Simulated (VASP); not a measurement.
## BeCr2: relaxation of cell and atoms with r2SCAN

The system is BeCr2.

```xyz
3
Lattice="3.1453 0.0000 0.0000 -1.5726 2.7239 0.0000 0.0000 0.0000 3.3961" Properties=species:S:1:pos:R:3 pbc="T T T"
Be    0.0000    0.0000    0.0000
Cr    0.0000    1.8159    1.6980
Cr    1.5726    0.9080    1.6980
```

```yaml
Program: VASP 6.6.1
Task: relaxation of cell and atoms
Functional: r2SCAN
Potentials_or_basis: VASP PAW PBE potentials, release 64 (Be, Cr_pv)
Cutoff: 600 eV
k_mesh: 6 × 6 × 6
Occupations: gaussian, width 0.1 eV
Spin: no spin polarisation
Dipole_correction: no
Further_INCAR_settings: ALGO = Normal; EDIFF = 1e-06; IBRION = 2; EDIFFG = -0.04; NSW = 90; ISIF = 3
```

```json
{
 "Relaxed volume": "10.65 Å³/atom",
 "Relaxed cell": "a = 3.975 Å, b = 3.975 Å, c = 2.336 Å, α = 90.00°, β = 90.00°, γ = 120.00°",
 "Space group after relaxing (to 0.1 Å)": "P6/mmm (No. 191)",
 "Energy gained by relaxing": "1887.4 meV/atom",
 "Ionic steps": "13",
 "Pressure after relaxing": "-0.1 GPa",
 "Band gap on the k mesh": "zero (bands 13 and 14 overlap by 1.44 eV)"
}
```

Step by step:
| step | energy change (eV) | largest force (eV/Å) | pressure (GPa) | volume (Å³) |
| --- | --- | --- | --- | --- |
| 1 | 0.0000 | 0.0000 | 90.73 | 29.10 |
| 2 | -0.6550 | 0.0000 | -32.34 | 57.51 |
| 3 | -3.0880 | 0.0000 | -11.84 | 40.92 |
| 4 | -3.0932 | 0.0000 | -10.48 | 40.52 |
| 5 | -4.1031 | 0.0000 | -14.00 | 37.89 |
| 6 | -3.0737 | 0.0000 | 74.78 | 26.92 |
| 7 | -4.5541 | 0.0000 | -13.18 | 36.21 |
| 8 | -5.6622 | 0.0000 | -0.64 | 31.98 |
| 9 | -5.6589 | 0.0000 | 0.99 | 31.77 |
| 10 | -5.6615 | 0.0000 | -1.06 | 32.13 |
| 11 | -5.6620 | 0.0000 | -0.55 | 32.03 |
| 12 | -5.6619 | 0.0000 | 0.58 | 31.87 |
| 13 | -5.6622 | 0.0000 | -0.08 | 31.96 |

Final structure:
```
Be Cr
1.0
     3.97453    0.00000    0.00000
    -1.98726    3.44204    0.00000
     0.00000    0.00000    2.33586
Be Cr
1 2
Direct
  0.00000 0.00000 0.00000
  0.33333 0.66667 0.50000
  0.66667 0.33333 0.50000
```

Levels at points of the mesh, in eV from the Fermi level:
| k point | band 11 | band 12 | band 13 | band 14 | band 15 | band 16 |
| --- | --- | --- | --- | --- | --- | --- |
| (0.00, 0.00, 0.00) | -2.26 | -1.32 | -1.32 | 1.07 | 1.07 | 2.39 |
| (0.50, 0.00, 0.00) | -2.71 | -2.34 | -0.80 | 0.88 | 1.21 | 1.30 |
| (0.00, 0.00, 0.50) | -1.06 | -1.06 | -0.44 | -0.44 | -0.20 | -0.20 |
| (0.50, 0.00, 0.50) | -1.43 | -1.34 | -0.74 | 0.35 | 1.95 | 2.76 |

It took 8.1 min on 1 thread of Intel(R) Xeon(R) 6975P-C (Granite Rapids), on a shared host, peak memory 0.18 GiB.

Caveat: the k points lie up to 0.45 Å⁻¹ apart in the final cell, too coarse for converged energies and pressures of a metal; a cell axis changed by over 15 % at a fixed basis, so the end point is rough; the PAW data sets were made with another functional, which shifts forces and pressure a little; the run has no spin polarisation. Spin polarisation is off, so any magnetic state and its effect on volume and gap are missing.
